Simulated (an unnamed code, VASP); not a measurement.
# Two plane-wave programs on AlIn2As3

File INCAR:

```
SYSTEM = AlIn2As3
PREC     = Accurate       ! precision mode
ENCUT    = 520            ! plane-wave cutoff, eV
EDIFF    = 1E-6           ! SCF threshold, eV
ISMEAR   = -1             ! smearing method
SIGMA    = 0.02           ! smearing width, eV
LREAL    = .False.        ! projectors in reciprocal space
LASPH    = .True.         ! aspherical terms in the spheres
NELM     = 100            ! most SCF steps
ALGO     = Normal         ! electronic algorithm
ISIF     = 2              ! what is computed and relaxed
LWAVE    = .False.        ! write WAVECAR
LCHARG   = .False.        ! write CHGCAR
GGA      = PE             ! functional
NBANDS   = 31             ! bands
```

KPOINTS

```
Automatic mesh
0
Gamma
  8 8 8
  0 0 0
```

File POSCAR:

```
AlIn2As3
1.0
   -2.1051513692      2.1051513692      8.9558972924
    2.1051513692     -2.1051513692      8.9558972924
    2.1051513692      2.1051513692     -8.9558972924
Al As In
1 3 2
Direct
    0.0000000000      0.0000000000      0.0000000000
    0.4258002758      0.9258002758      0.5000000000
    0.7500000000      0.2500000000      0.5000000000
    0.0741997242      0.5741997242      0.5000000000
    0.3374135546      0.3374135546      0.0000000000
    0.6625864454      0.6625864454      0.0000000000
```

Input for the unnamed code:

```yaml
crystal:
  lattice:
    - [-2.1051513692, 2.1051513692, 8.9558972924]
    - [2.1051513692, -2.1051513692, 8.9558972924]
    - [2.1051513692, 2.1051513692, -8.9558972924]
  atoms:
    - { symbol: Al, position: [0.0, 0.0, 0.0] }
    - { symbol: As, position: [0.4258002758, 0.9258002758, 0.5] }
    - { symbol: In, position: [0.3374135546, 0.3374135546, 0.0] }
    - { symbol: As, position: [0.75, 0.25, 0.5] }
    - { symbol: In, position: [0.6625864454, 0.6625864454, 0.0] }
    - { symbol: As, position: [0.0741997242, 0.5741997242, 0.5] }
kpoints:
  mp_grid: { grid: [8, 8, 8] }
  band_path:
    path:
      - [[0.0, 0.0, 0.0], [-1.21968073325e-17, 1.21968073325e-17, 0.5], [0.25, 0.25, 0.25], [-1.831926085324e-17, 0.5, 1.831926085324e-17], [0.0, 0.0, 0.0], [0.5, 0.5, -0.5], [0.2638130141812, 0.7361869858188, -0.2638130141812]]
      - [[-0.2638130141812, 0.2638130141812, 0.2638130141812], [0.0, 0.0, 0.0]]
      - [[-1.21968073325e-17, 1.21968073325e-17, 0.5], [-0.02762602836247, 0.02762602836247, 0.5]]
      - [[0.5, 0.5, -0.02762602836247], [0.5, 0.5, -0.5]]
    npoints: 10
hamiltonian:
  xc: pbe
scf:
  occupations: { method: fermi_dirac, width: 0.02 }
  n_extra_bands: 5
output:
  forces: true
  stress: true
  eigenvalues: true
```

Alike in both runs: task single point; functional PBE; k mesh 8 × 8 × 8; occupations fermi-dirac, width 0.02 eV; no spin polarisation.

```csv
,VASP,unnamed code
version,VASP 6.6.1,unnamed code
potentials or method,"VASP PAW PBE potentials, release 64 (Al, As, In_d)","plane waves, PAW"
plane-wave cutoff (eV),520,420
valence electrons in the cell,44,74
```

VASP gave:

| Item | Value |
| --- | --- |
| pressure (GPa) | 2.1 |
| rms of the force components (eV/Å) | 0.015 |

Q: Which values does the unnamed code return?

A: Pressure (GPa): 2.0; rms of the force components (eV/Å): 0.017.

VASP's potentials hold 44 valence electrons a cell and the unnamed code's 74, so a difference there can come from the potentials and not from the codes.

How long it took:

- unnamed code: 23 s of wall time on 2 threads of an AMD EPYC 7R13 (Zen 3), started by `dft run input.yaml --threads 2 --pin off --max-ram 18432MiB --backend cpu --events-out ev --progress --plain --runs-dir out`.

Each time is that of a single run on a shared host, so it is rough. A time includes anything else that the run computed. The unnamed code was a development build. These times show the scale of the cost.
